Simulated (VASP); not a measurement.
# Li16Nb16CuO48 (a cell with a defect) in VASP: a series of runs, part 2 of 3

VASP 6.6.1. The steps go on from the part before.

## (3) Single point, PBE

INCAR reads:

```
ALGO = Normal
EDIFF = 1E-7
ENCUT = 520
GGA = PE
ISIF = 2
ISMEAR = -1
LASPH = True
LCHARG = False
LREAL = Auto
LWAVE = False
NBANDS = 324
NELECT = 554.0
NELM = 60
PREC = Accurate
SIGMA = 0.01
```

KPOINTS reads:

```
k-points
0
Gamma
  1 1 1
```

POSCAR reads:

```
Li16Nb16CuO48
1.0
    5.1899002700      2.9963903200      9.3444465000
   -5.1899002700      2.9963903200      9.3444465000
    0.0000000000     -5.9927806400      9.3444465000
Li Nb O Cu
16 16 48 1
Direct
    0.2842288547      0.4370217715      0.3210930802
    0.1216071303      0.1056530665      0.1020077808
    0.3634597256      0.3549686183      0.8586607861
    0.1085240588      0.1165415539      0.6079922897
    0.3623140329      0.8590391848      0.3596525700
    0.1092027951      0.6077179622      0.1082264572
    0.3554677102      0.8568149162      0.8677911372
    0.1140547955      0.6101901480      0.6033248596
    0.8651309063      0.3630825307      0.3598361067
    0.6105336430      0.1009587258      0.1131723131
    0.8625710207      0.3544980592      0.8590686560
    0.6116197103      0.1098087189      0.6087511593
    0.8653545765      0.8621751320      0.3529095128
    0.6114396816      0.6055538267      0.1167514064
    0.8603746681      0.8576229775      0.8621284218
    0.6069030130      0.6017566713      0.6109651592
    0.5010253819      0.4973653887      0.4986810998
    0.2515103249      0.2468530099      0.2492934686
    0.5071270792      0.4982617836      0.9944756557
    0.2479389197      0.2510642206      0.7492341951
    0.5009005267      0.9781447648      0.5166241149
    0.2502780569      0.7575484981      0.2461232643
    0.5028532486      0.9986358006      0.9980859658
    0.2503865847      0.7464383132      0.7508843966
    0.9875523659      0.5063606532      0.5061492639
    0.7773433389      0.2452024776      0.2428445948
    1.0063923343      0.4995669883      0.9953774875
    0.7495553835      0.2466834853      0.7514545874
    1.0013599699      0.9975342701      0.5055236514
    0.7529735288      0.7464988379      0.2481453225
    1.0015233812      0.9970464166      0.9989743586
    0.7520511003      0.7488968971      0.7514510076
    0.1383137314      0.3337303960      0.4391963618
    0.3245542355      0.4455779484      0.1332460954
    0.4465870760      0.1265391149      0.3281222672
    0.1961121736      0.0708388607      0.3944518642
    0.3921184075      0.1930357766      0.0712898333
    0.0743050748      0.3896055459      0.1941030989
    0.1428787931      0.3194929769      0.9438006555
    0.3218353248      0.4432707989      0.6398875269
    0.4464945094      0.1382918625      0.8222862674
    0.1971146798      0.0702045340      0.8886802346
    0.3926424374      0.1898213917      0.5748508391
    0.0692684662      0.3907463200      0.6947006911
    0.1408803124      0.8245082851      0.4464051347
    0.3219408942      0.9458220541      0.1421347915
    0.4441580567      0.6411069279      0.3219998545
    0.1795273960      0.5888670537      0.3954103835
    0.3856892614      0.6944695686      0.0739916057
    0.0712806888      0.8982613198      0.1912336457
    0.1411786673      0.8178550614      0.9467540566
    0.3147545359      0.9433124716      0.6458225381
    0.4481347345      0.6405850607      0.8188177994
    0.1981279595      0.5667165452      0.8916556422
    0.3901993274      0.6939910995      0.5727808019
    0.0701027213      0.8876043647      0.6973657961
    0.6419625423      0.3205690833      0.4449970065
    0.8277079660      0.4460046775      0.1416027527
    0.9536834972      0.1430686913      0.3170015315
    0.7077917133      0.0696520906      0.3872229316
    0.8970560421      0.1969884471      0.0639555058
    0.5901790291      0.4083838209      0.1746089371
    0.6418017936      0.3167899606      0.9472297409
    0.8149481237      0.4458874674      0.6439450719
    0.9456734964      0.1399393238      0.8208149174
    0.6966225642      0.0672975618      0.8912700450
    0.8924831752      0.1962397386      0.5711068043
    0.5717086932      0.3881556478      0.6961728571
    0.6407019277      0.8104254203      0.4519033987
    0.8220198035      0.9446048181      0.1420851131
    0.9436738688      0.6427393770      0.3209096759
    0.6963852103      0.5695442373      0.3893073821
    0.8937878427      0.6947541530      0.0687044769
    0.5738316815      0.8890847528      0.1953995504
    0.6412844091      0.8179365512      0.9465455022
    0.8206054514      0.9480732187      0.6395214303
    0.9465805194      0.6405310931      0.8190421388
    0.6985487892      0.5719288224      0.8820793109
    0.8858437978      0.7001558366      0.5698361340
    0.5694208109      0.8899473939      0.6971089070
    0.5091441370      0.2530846887      0.3418358185
```

Potentials or basis: VASP PAW PBE potentials, release 64 (Li_sv, Nb_sv, O, Cu).

Run with:

```sh
$ cat potpaw_PBE.64/Li_sv/POTCAR potpaw_PBE.64/Nb_sv/POTCAR potpaw_PBE.64/O/POTCAR potpaw_PBE.64/Cu/POTCAR > POTCAR
$ mpirun -np 1 vasp_gam > vasp.out
```

It took 54 min on 1 thread of AMD EPYC, shared host; peak memory 1.1 GiB.

The run converged. Its results:

- Free energy: -646.5321 eV
- Largest force: 0.064 eV/Å

Forces on the atoms (eV/Å):
```
Li   0.026 -0.001  0.004
Li  -0.004 -0.002 -0.002
Li  -0.001  0.000 -0.005
Li   0.001  0.004  0.000
Li   0.000  0.001 -0.006
Li   0.001  0.001  0.000
Li  -0.002  0.002 -0.006
Li  -0.001  0.001 -0.002
Li  -0.002  0.002 -0.007
Li  -0.001 -0.002 -0.002
Li  -0.004  0.000 -0.006
Li  -0.003 -0.004 -0.003
Li   0.000 -0.002 -0.004
Li   0.000  0.003  0.001
Li  -0.001  0.001 -0.004
Li   0.001  0.001 -0.003
Nb  -0.023  0.000  0.027
Nb   0.014  0.017  0.046
Nb  -0.017  0.017  0.031
Nb   0.001  0.001  0.023
Nb  -0.003  0.012  0.041
Nb  -0.019 -0.014  0.041
Nb  -0.011 -0.006  0.035
Nb  -0.025 -0.001  0.043
Nb  -0.016 -0.010  0.024
Nb  -0.023 -0.001  0.041
Nb  -0.012  0.007  0.037
Nb  -0.017  0.011  0.035
Nb  -0.012  0.021  0.031
Nb  -0.001 -0.009  0.033
Nb  -0.015  0.009  0.026
Nb  -0.015 -0.015  0.048
O   -0.006 -0.006 -0.020
O    0.014  0.011 -0.030
O    0.005 -0.022 -0.044
O   -0.008 -0.019 -0.014
O    0.006 -0.003 -0.014
O   -0.004  0.010 -0.010
O    0.013  0.014 -0.014
O    0.012  0.006 -0.008
O   -0.006 -0.005 -0.007
O   -0.008 -0.002 -0.003
O   -0.007 -0.028  0.002
O    0.006  0.007 -0.008
O    0.009  0.012 -0.020
O    0.015  0.002 -0.012
O    0.000 -0.010 -0.007
O   -0.034  0.000  0.025
O    0.018 -0.004 -0.012
O    0.010  0.006 -0.002
O    0.009  0.012 -0.016
O    0.012 -0.021 -0.024
O   -0.001 -0.009 -0.007
O   -0.009 -0.013 -0.015
O    0.016 -0.002 -0.011
O    0.009  0.005 -0.009
O    0.015  0.011 -0.019
O    0.017 -0.002 -0.014
O    0.002 -0.016 -0.009
O    0.019  0.002  0.001
O    0.023 -0.001 -0.011
O    0.010  0.058  0.025
O    0.007  0.010 -0.012
O    0.013 -0.005 -0.012
O   -0.001 -0.010 -0.007
O   -0.007 -0.010 -0.012
O    0.009 -0.008 -0.009
O    0.007  0.007 -0.006
O    0.003  0.008 -0.020
O    0.007 -0.005 -0.011
O   -0.003 -0.003 -0.009
O   -0.010 -0.004 -0.005
O    0.013 -0.003 -0.010
O    0.001  0.009 -0.006
O    0.005  0.017 -0.018
O    0.011 -0.007 -0.013
O   -0.008 -0.007 -0.017
O   -0.008 -0.005 -0.016
O    0.019  0.002 -0.015
O    0.007  0.012 -0.011
Cu  -0.035 -0.035 -0.001
```

Levels at points of the mesh, in eV from the Fermi level:
```tsv
k point	band 274	band 275	band 276	band 277	band 278	band 279	band 280	band 281
(0.00, 0.00, 0.00)	-1.30	-0.88	-0.75	-0.34	1.77	1.82	1.87	1.93
```

Caveat: the k points lie up to 0.73 Å⁻¹ apart; the cell carries a net charge on a neutralising background, which shifts energy and pressure; the cell is charged against a uniform background, so pressure and absolute levels hang on convention.

(Continued in part 3 of 3.)
